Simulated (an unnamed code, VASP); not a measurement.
## Two plane-wave programs on ZnBrF

```
CELL_PARAMETERS angstrom
3.47919 0.00000 0.00000
-1.73959 3.01307 0.00000
0.00000 0.00000 28.59391
ATOMIC_POSITIONS crystal
Zn 0.00000 0.00000 0.32276
F 0.33333 0.66667 0.35274
Br 0.66667 0.33333 0.26876
```

Alike in both runs: task single point; functional LDA; k mesh 12 × 12 × 1; no spin polarisation.

```csv
,VASP,unnamed code
version,VASP 6.6.1,unnamed code
potentials or method,"VASP PAW LDA potentials, release 64 (Zn, F, Br)","plane waves, PAW"
plane-wave cutoff (eV),520,420
occupations,"gaussian, width 0.01 eV",fixed
valence electrons in the cell,26,26
```

The unnamed code gave:

| Property | Result |
| --- | --- |
| gap on the k mesh at the Fermi level (eV) | 2.20 |
| rms of the force components (eV/Å) | 0.165 |

Task: What did VASP give for the same quantities?

Result: gap on the k mesh at the Fermi level (eV): 2.19; rms of the force components (eV/Å): 0.149.

LDA's correlation is that of Perdew and Zunger in VASP and of Perdew and Wang (1992) in the unnamed code. Atom by atom the forces differ by 0.016 eV/Å (rms over components).

Cost of the runs:

- unnamed code: 3.6 s of wall time on 4 threads of an Arm Neoverse V2, started by `dft run input.yaml --threads 4 --pin off --max-ram 5529MiB --backend cpu --events-out ev --progress --plain --runs-dir out`.

Each run was timed once on a shared host, so it is rough. A time includes anything else that the run computed. The unnamed code was a development build. These times show the scale of the cost.
